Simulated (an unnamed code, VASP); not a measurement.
# Two plane-wave programs on Cu

The input INCAR:

```
  ALGO = Normal
  EDIFF = 1E-7
  ENCUT = 520
  ISIF = 2
  ISMEAR = -1
  LASPH = T
  LCHARG = F
  LREAL = F
  LWAVE = F
  NBANDS = 12
  NELM = 100
  PREC = Accurate
  SIGMA = 0.1
```

Contents of KPOINTS:

```
k-points
0
Gamma
  25 25 25
```

POSCAR

```
Cu
1.0
    0.0000000000      1.7588202533      1.7588202533
    1.7588202533      0.0000000000      1.7588202533
    1.7588202533      1.7588202533      0.0000000000
Cu
1
Direct
    0.0000000000      0.0000000000      0.0000000000
```

Input for the unnamed code:

```yaml
crystal:
  lattice:
    - [0.0, 1.7588202533, 1.7588202533]
    - [1.7588202533, 0.0, 1.7588202533]
    - [1.7588202533, 1.7588202533, 0.0]
  atoms:
    - { symbol: Cu, position: [0.0, 0.0, 0.0] }
hamiltonian:
  xc: lda
  pseudopotentials:
    kind: paw
    paw:
      Cu: "pseudopotentials/Cu.paw"
basis:
  ecutwfc: 420
  fft_grid_basis: typed
kpoints:
  mp_grid: { grid: [25, 25, 25], shift: [0, 0, 0] }
magnetization:
  spin_polarized: false
scf:
  occupations: { method: fermi_dirac, width: 0.1 }
  lower_state_search: "off"
output:
  stress: true
```

Alike in both runs: task single point; functional LDA; k mesh 25 × 25 × 25; occupations fermi-dirac, width 0.1 eV; no spin polarisation.

|  | VASP | unnamed code |
| --- | --- | --- |
| version | VASP 6.6.1 | unnamed code |
| potentials or method | VASP PAW LDA potentials, release 64 (Cu), cutoff 520 eV | plane waves (420 eV) with PAW, scalar-relativistic |
| valence electrons in the cell | 11 | 19 |

The unnamed code gave:

* pressure (GPa): 0.1

Question: What did VASP give for the same quantities?

Answer: Pressure (GPa): 1.0.

LDA's correlation is that of Perdew and Zunger in VASP and of Perdew and Wang (1992) in the unnamed code. VASP's potentials hold 11 valence electrons a cell and the unnamed code's 19, so a difference there can come from the potentials and not from the codes.

Run times:

- unnamed code: 3.4 s of wall time on 2 threads of an Arm Neoverse N1, started by `dft run input.yaml --threads 2 --pin off --max-ram 5120MiB --backend cpu --events-out ev --progress --plain --runs-dir out`.

Each run was timed once on a host shared with other jobs, which can slow it. A time includes anything else that the run computed. The unnamed code was a development build. These times show the scale of the cost.
